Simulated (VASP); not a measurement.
## Mn: single point with PBE

Crystal: Mn.

```xyz
2
Lattice="0.0000 2.5715 2.5715 2.5715 0.0000 2.5715 2.5715 2.5715 0.0000" Properties=species:S:1:pos:R:3 pbc="T T T"
Mn    0.6429    0.6429    0.6429
Mn    4.5001    4.5001    4.5001
```

This isn't the form of Mn at room conditions, which is a 58-atom cubic cell.

```yaml
Program: VASP 6.6.1
Task: single point
Functional: PBE
Potentials_or_basis: VASP PAW PBE potentials, release 64 (Mn_pv)
Cutoff: 520 eV
k_mesh: 18 × 18 × 18
Occupations: fermi-dirac, width 0.1 eV
Spin: no spin polarisation
```

| Item | Value |
| --- | --- |
| Pressure | -12.6 GPa |
| Band gap on the k mesh | zero (bands 13 and 14 overlap by 0.62 eV) |

Levels at points of the mesh, in eV from the Fermi level:
```tsv
k point	band 11	band 12	band 13	band 14	band 15	band 16
(0.00, 0.00, 0.00)	-1.51	-1.51	0.37	0.37	0.37	1.92
(0.50, 0.00, 0.00)	-1.52	-1.52	-0.50	0.91	0.91	1.68
(0.50, 0.50, 0.00)	-0.73	-0.73	0.08	0.08	1.87	1.87
```

Run time: 72 s on 1 thread of Intel(R) Xeon(R) Platinum 8488C (Sapphire Rapids), with other jobs on the host, peak memory 0.23 GiB.

Caveat: the cell stands under tension; the run has no spin polarisation. Spin polarisation is off, so any magnetic state and its effect on volume and gap are missing.
